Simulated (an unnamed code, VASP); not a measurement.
ZnSe: VASP beside the unnamed code

```
CELL_PARAMETERS angstrom
0.00000 2.76508 2.76508
2.76508 0.00000 2.76508
2.76508 2.76508 0.00000
ATOMIC_POSITIONS crystal
Zn 0.00000 0.00000 0.00000
Se 0.25000 0.25000 0.25000
```

Alike in both runs: task single point; functional LDA; k mesh 8 × 8 × 8; no spin polarisation.

|  | VASP | unnamed code |
| --- | --- | --- |
| version | VASP 6.6.1 | unnamed code |
| potentials or method | VASP PAW LDA potentials, release 64 (Zn, Se) | scalar-relativistic, plane waves, PAW |
| plane-wave cutoff (eV) | 500 | 420 |
| occupations | gaussian, width 0.01 eV | fixed |
| valence electrons in the cell | 18 | 28 |

|  | VASP | unnamed code | unnamed code less VASP |
| --- | --- | --- | --- |
| gap on the k mesh at the Fermi level (eV) | 1.38 | 1.33 | -0.041 |
| least direct gap on the mesh (eV) | 1.38 | 1.33 | -0.041 |
| pressure (GPa) | 1.9 | 1.5 | -0.39 |

LDA's correlation is that of Perdew and Zunger in VASP and of Perdew and Wang (1992) in the unnamed code. VASP's potentials hold 18 valence electrons a cell and the unnamed code's 28, so a difference there can come from the potentials and not from the codes.

How long it took:

- unnamed code: 0.65 s of wall time on 4 threads of an Arm Neoverse V2, started by `dft run input.yaml --threads 4 --pin off --max-ram 10240MiB --backend cpu --events-out ev --progress --plain --runs-dir out`.

Each run was timed once on a host shared with other jobs, which can slow it. A run may also have computed things that aren't shown. The unnamed code was a development build.
